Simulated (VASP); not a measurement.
# CuI (I-4m2) in VASP: single point with HSE06

Aim: the single point of CuI with HSE06.

All numbers are computed with VASP 6.6.1; they aren't measurements. Logs are shortened: lines on timing, memory, paths and dates and some standing lists are left out, and cuts for length are marked.

## Step 1: The cell of the first run

It takes space group I-4m2 (No. 119, tetragonal). Conventional cell: a = 4.260 Å, b = 4.260 Å, c = 5.820 Å, α = 90.00°, β = 90.00°, γ = 90.00°. Within 3.4 Å of Cu (site symmetry -4m2) lie 4 I at 2.58 Å. I (site symmetry -4m2) has 4 Cu at 2.58 Å within 3.4 Å.

## Step 2: Single point, HSE06 (uniaxial x strain -3.4%)

POSCAR reads:

```
CuI
1.0
    0.0000000000      3.0120290197      3.0120290197
    2.9099212359      0.0000000000      3.0120290197
    2.9099212359      3.0120290197      0.0000000000
Cu I
1 1
Direct
    0.0000000000      0.0000000000      0.0000000000
    0.2500000000      0.2500000000      0.2500000000
```

INCAR.step1 reads:

```
SYSTEM = CuI
PREC = Accurate
ENCUT = 520
EDIFF = 1E-5
ISMEAR = 0
SIGMA = 0.01
LREAL = .False.
LASPH = .True.
NELM = 60
ALGO = Normal
ISIF = 2
LWAVE = .True.
LCHARG = .False.
NBANDS = 16
GGA = PE
KPAR = 2
```

INCAR.step2 reads:

```
SYSTEM = CuI
PREC = Accurate
ENCUT = 520
EDIFF = 1E-6
ISMEAR = 0
SIGMA = 0.01
LREAL = .False.
LASPH = .True.
NELM = 60
ALGO = Normal
ISIF = 2
LWAVE = .False.
LCHARG = .False.
GGA = PE
LHFCALC = .True.
HFSCREEN = 0.2079
PRECFOCK = Normal
NBANDS = 16
ISTART = 1
KPAR = 2
```

KPOINTS reads:

```
Automatic mesh
0
Gamma
  6 6 6
  0 0 0
```

Potentials or basis: VASP PAW PBE potentials, release 64 (Cu, I).

On the command line:

```bash
> cat potpaw_PBE.64/Cu/POTCAR potpaw_PBE.64/I/POTCAR > POTCAR
> cp INCAR.step1 INCAR
> mpirun -np 2 vasp_std > vasp.out
> cp INCAR.step2 INCAR
> mpirun -np 2 vasp_std > vasp.out
```

OUTCAR:

```text
SYSTEM = CuI
   PREC = Accurate
   ENCUT = 520
   EDIFF = 1E-6
   ISMEAR = 0
   LREAL = .False.
   LASPH = .True.
   NELM = 60
   ISIF = 2
   GGA = PE
   LHFCALC = .True.
   HFSCREEN = 0.2079
   PRECFOCK = Normal
   ISTART = 1

 ion  position               nearest neighbor table
   1  0.000  0.000  0.000-   2 2.58   2 2.58   2 2.58   2 2.58
   2  0.250  0.250  0.250-   1 2.58   1 2.58   1 2.58   1 2.58

  LATTYP: Found a body centered tetragonal cell.
 ALAT       =     4.2596522899
 C/A-ratio  =     1.3662717226

  Lattice vectors:

 A1 = (  -2.9099212359,   0.0000000000,  -3.0120290197)
 A2 = (  -2.9099212359,   0.0000000000,   3.0120290197)
 A3 = (   2.9099212359,   3.0120290197,   0.0000000000)

Analysis of symmetry for initial positions (statically):
=====================================================================
 Subroutine PRICEL returns:
 Original cell was already a primitive cell.

 Routine SETGRP: Setting up the symmetry group for a
 body centered tetragonal supercell.

 Subroutine GETGRP returns: Found  8 space group operations
 (whereof  8 operations were pure point group operations)
 out of a pool of 16 trial point group operations.

The static configuration has the point symmetry D_2d.

Analysis of symmetry for dynamics (positions and initial velocities):
=====================================================================
 Subroutine PRICEL returns:
 Original cell was already a primitive cell.

 Routine SETGRP: Setting up the symmetry group for a
 body centered tetragonal supercell.

 Subroutine GETGRP returns: Found  8 space group operations
 (whereof  8 operations were pure point group operations)
 out of a pool of 16 trial point group operations.

The dynamic configuration has the point symmetry D_2d.

 Subroutine INISYM returns: Found  8 space group operations
 (whereof  8 operations are pure point group operations),
 and found     1 'primitive' translations

----------------------------------------------------------------------------------------

                                     Primitive cell

  volume of cell :      52.7995

  direct lattice vectors                    reciprocal lattice vectors
     0.000000000  3.012029020  3.012029020    -0.171825957  0.166001057  0.166001057
     2.909921236  0.000000000  3.012029020     0.171825957 -0.166001057  0.166001057
     2.909921236  3.012029020  0.000000000     0.171825957  0.166001057 -0.166001057

  length of vectors
     4.259652290  4.188073592  4.188073592     0.290924150  0.290924150  0.290924150

  position of ions in fractional coordinates (direct lattice)
     0.000000000  0.000000000  0.000000000
     0.250000000  0.250000000  0.250000000

  ion indices of the primitive-cell ions
   primitive index   ion index
                 1           1
                 2           2

----------------------------------------------------------------------------------------

 KPOINTS: Automatic mesh

Automatic generation of k-mesh.
 Grid dimensions read from file:
 generate k-points for:    6    6    6

 Generating k-lattice:

  Cartesian coordinates                     Fractional coordinates (reciprocal lattice)
    -0.028637659  0.027666843  0.027666843     0.166666667  0.000000000  0.000000000
     0.028637659 -0.027666843  0.027666843     0.000000000  0.166666667 -0.000000000
     0.028637659  0.027666843 -0.027666843     0.000000000 -0.000000000  0.166666667

  Length of vectors
     0.048487358  0.048487358  0.048487358

  Shift w.r.t. Gamma in fractional coordinates (k-lattice)
     0.000000000  0.000000000  0.000000000

 Subroutine IBZKPT returns following result:
 ===========================================

 Found     30 irreducible k-points:

 Following reciprocal coordinates:
            Coordinates               Weight
  0.000000  0.000000  0.000000      1.000000
  0.166667  0.000000  0.000000      8.000000
  0.333333  0.000000  0.000000      8.000000
  0.500000  0.000000  0.000000      4.000000
  0.166667  0.166667  0.000000      4.000000
  0.333333  0.166667  0.000000     16.000000
[... 16 lines left out ...]
 -0.333333  0.500000  0.166667      4.000000
  0.333333 -0.333333  0.166667      8.000000
 [... further k-points ...]
   k-points           NKPTS =     30   k-points in BZ     NKDIM =    216   number of bands    NBANDS=     16
   number of dos      NEDOS =    301   number of ions     NIONS =      2
   total plane-waves  NPLWV =  32768
   dimension x,y,z NGX =    32 NGY =   32 NGZ =   32
   dimension x,y,z NGXF=    64 NGYF=   64 NGZF=   64
   ions per type =               1   1
   NGX,Y,Z   is equivalent  to a cutoff of  12.49, 12.70, 12.70 a.u.
   NGXF,Y,Z  is equivalent  to a cutoff of  24.98, 25.40, 25.40 a.u.
 SYSTEM =  CuI
   PREC   = accura    normal or accurate (medium, high low for compatibility)
   ISTART =      1    job   : 0-new  1-cont  2-samecut
   ICHARG =      0    charge: 1-file 2-atom 10-const
   ISPIN  =      1    spin polarized calculation?
   LNONCOLLINEAR =      F non collinear calculations
   LSORBIT =      F    spin-orbit coupling
   LASPH  =      T    aspherical Exc in radial PAW
   ENCUT  =  520.0 eV  38.22 Ry    6.18 a.u.   7.92  7.79  7.79*2*pi/ulx,y,z
   NELM   =     60;   NELMIN=  2; NELMDL=  0     # of ELM steps
   EDIFF  = 0.1E-05   stopping-criterion for ELM
   LREAL  =      F    real-space projection
   EDIFFG = 0.1E-04   stopping-criterion for IOM
   NSW    =      0    number of steps for IOM
   IBRION =     -1    ionic relax: 0-MD 1-quasi-New 2-CG
   NFREE  =      0    steps in history (QN), initial steepest desc. (CG)
   ISIF   =      2    stress and relaxation
   ISYM   =      3    0-nonsym 1-usesym 2-fastsym
   POTIM  = 0.5000    time-step for ionic-motion
   TEBEG  =    0.0;   TEEND  =   0.0 temperature during run
   PSTRESS=    0.0 pullay stress
   NELECT =      18.0000    total number of electrons
   NUPDOWN=      -1.0000    fix difference up-down
   EMIN   =  10.00;   EMAX   =-10.00  energy-range for DOS
   EFERMI =   0.00;   METHOD = LEGACY
   ISMEAR =     0;   SIGMA  =   0.01  broadening in eV -4-tet -1-fermi 0-gaus
   EFERMI_NEDOS =   21; number of points for ismear=-14 and -15
   IALGO  =     38    algorithm
   IMIX   =      1    mixing-type and parameters
     AMIX     =   0.40;   BMIX     =  1.00
     AMIX_MAG =   1.60;   BMIX_MAG =  1.00
  volume/ion in A,a.u.               =      26.40       178.15
  Fermi-wavevector in a.u.,A,eV,Ry     =   1.143640  2.161165 17.795214  1.307911
  Thomas-Fermi vector in A             =   2.280334
   LORBIT       =      0    0 simple, 1 ext, 2 COOP (PROOUT), +10 PAW based schemes
   GGA     = PE    functional components
   LHFCALC =     T    Hartree Fock is set to
   PRECFOCK=normal    Normal, Fast or Accurate (Low or Medium for compatibility)
   ENCUT4O =  -1.0   cutoff for four orbital integrals eV
   NKREDX  =     1    reduce k-point grid by
   NKREDY  =     1    reduce k-point grid by
   NKREDZ  =     1    reduce k-point grid by
   AEXX    =    0.2500 exact exchange contribution
   HFSCREEN=    0.2079 screening length (either q_TF or 0.3 A-1)
   HFSCREENC=   0.2079 screening length for correlation (either q_TF or 0.3 A-1)
   ENCUTFOCK=  -1.0 apply spherical cutoff to Coloumb kernel
   IVDW    =     0    specifies the selected vdW correction
   LEPSILON=     F    determine dielectric tensor
   LRPA    =     F    only Hartree local field effects (RPA)
 non-spin polarized calculation
 Gauss-broadening in eV      SIGMA  =   0.01
  energy-cutoff  :      520.00
  volume of cell :       52.80
 maximum number of plane-waves:      1436
  NGX = 24; NGY = 24; NGZ = 24

 number of electron      17.9999995 magnetization

 Free energy of the ion-electron system (eV)
  ---------------------------------------------------
  ext. energy  EPLUGINS =         0.00000000
  ---------------------------------------------------
  free energy    TOTEN  =        -6.42614540 eV

  energy without entropy =       -6.42614540  energy(sigma->0) =       -6.42614540

 E-fermi :   4.2411     XC(G=0):  -7.6170

 val. band max:        4.1456194789   @ k =   0.0000   0.0000   0.0000
 cond. band min:       6.7941854438   @ k =   0.0000   0.0000   0.0000
 fundamental gap:      2.6485659649
 Fermi energy:         4.2410813991

 k-point     1 :       0.0000    0.0000    0.0000
  band No.  band energies     occupation
      1     -10.9866      2.00000
      2      -0.1989      2.00000
      3      -0.1989      2.00000
      4      -0.1699      2.00000
      5       1.3454      2.00000
      6       1.3741      2.00000
[... 8 lines left out ...]
     15      15.0082      0.00000
     16      15.5055      0.00000

 k-point     2 :       0.1667    0.0000    0.0000
  band No.  band energies     occupation
      1     -10.8293      2.00000
      2      -0.5319      2.00000
      3      -0.1746      2.00000
      4      -0.1371      2.00000
      5       1.3389      2.00000
      6       1.3617      2.00000
[... 8 lines left out ...]
     15      14.3920      0.00000
     16      14.9598      0.00000

 k-point     3 :       0.3333    0.0000    0.0000
  band No.  band energies     occupation
      1     -10.4801      2.00000
      2      -1.3559      2.00000
      3      -0.1357      2.00000
      4      -0.0594      2.00000
      5       1.3579      2.00000
      6       1.3632      2.00000
[... 8 lines left out ...]
     15      14.9265      0.00000
     16      14.9299      0.00000

 k-point     4 :       0.5000    0.0000    0.0000
  band No.  band energies     occupation
      1     -10.2836      2.00000
      2      -1.8268      2.00000
      3      -0.1224      2.00000
      4      -0.0252      2.00000
      5       1.3821      2.00000
      6       1.3904      2.00000
[... 8 lines left out ...]
     15      16.6209      0.00000
     16      16.9091      0.00000
[... 324 lines left out ...]
 k-point    22 :       0.3333    0.5000    0.1667
  band No.  band energies     occupation
      1     -10.2485      2.00000
      2      -1.3763      2.00000
      3      -0.4062      2.00000
      4       0.0168      2.00000
      5       1.2978      2.00000
      6       1.3926      2.00000
[... 8 lines left out ...]
     15      17.0910      0.00000
     16      18.0536      0.00000

 k-point    23 :      -0.3333    0.5000    0.1667
  band No.  band energies     occupation
      1     -10.0462      2.00000
      2      -1.5371      2.00000
      3      -0.4563      2.00000
      4       0.0239      2.00000
      5       1.3125      2.00000
      6       1.4084      2.00000
[... 8 lines left out ...]
     15      17.8119      0.00000
     16      18.1054      0.00000

 k-point    24 :       0.3333   -0.3333    0.1667
  band No.  band energies     occupation
      1     -10.1160      2.00000
      2      -1.3416      2.00000
      3      -0.7273      2.00000
      4       0.0439      2.00000
      5       1.2562      2.00000
      6       1.3605      2.00000
[... 8 lines left out ...]
     15      16.9047      0.00000
     16      17.5114      0.00000

 [... further k-points ...]

------------------------ aborting loop because EDIFF is reached ----------------------------------------

  FORCE on cell =-STRESS in cart. coord.  units (eV):
  Direction    XX          YY          ZZ          XY          YZ          ZX
  --------------------------------------------------------------------------------------
  -------------------------------------------------------------------------------------
  Total        1.0271307      0.8589952      0.8589952      0.0000000      0.0000000     -0.0000000
  in kB       31.1678451     26.0658435     26.0658435      0.0000000      0.0000000     -0.0000000
  external PRESSURE =      27.7665107 kB  Pullay stress =       0.0000000 kB

 VOLUME and BASIS-vectors are now :
 -----------------------------------------------------------------------------
  energy-cutoff  :      520.00
  volume of cell :       52.80
      direct lattice vectors                 reciprocal lattice vectors
     0.000000000  3.012029020  3.012029020    -0.171825957  0.166001057  0.166001057
     2.909921236  0.000000000  3.012029020     0.171825957 -0.166001057  0.166001057
     2.909921236  3.012029020  0.000000000     0.171825957  0.166001057 -0.166001057

 POSITION                                       TOTAL-FORCE (eV/Angst)
 -----------------------------------------------------------------------------------
      0.00000      0.00000      0.00000         0.000000      0.000000      0.000000
      1.45496      1.50601      1.50601        -0.000000     -0.000000     -0.000000
 -----------------------------------------------------------------------------------
    total drift:                                0.000034      0.000002      0.000001

  FREE ENERGIE OF THE ION-ELECTRON SYSTEM (eV)
  ---------------------------------------------------
  free  energy   TOTEN  =        -6.4261453993 eV

  energy  without entropy=       -6.4261453993  energy(sigma->0) =       -6.42614540
```

Wall time 51 min (2 MPI ranks of Intel Xeon Platinum 8488C (Sapphire Rapids), shared host); peak memory 0.31 GiB.

Results:

```yaml
Free_energy: -6.4261 eV
Pressure: 2.8 GPa
Band_gap_on_the_k_mesh: 2.65 eV
```

Stress tensor (GPa, compression positive):
```
3.12 0.00 0.00
0.00 2.61 0.00
0.00 0.00 2.61
```

Levels at points of the mesh, in eV from the valence-band top:
```tsv
k point	band 7	band 8	band 9	band 10	band 11	band 12
(0.00, 0.00, 0.00)	-0.07	-0.07	0.00	2.65	6.15	6.15
(0.50, 0.00, 0.00)	-2.69	-1.02	-0.92	3.54	6.55	6.85
(0.50, 0.50, 0.00)	-2.58	-2.24	-2.12	3.74	4.23	11.09
(0.00, 0.50, 0.50)	-2.53	-2.22	-2.22	3.59	3.96	11.40
```

Caveat: the cell differs from its parent crystal (uniaxial x strain -3.4%); the PAW data sets were made with another functional, which shifts forces and pressure a little; spin-orbit coupling is left out, which moves the levels of the heavy elements.
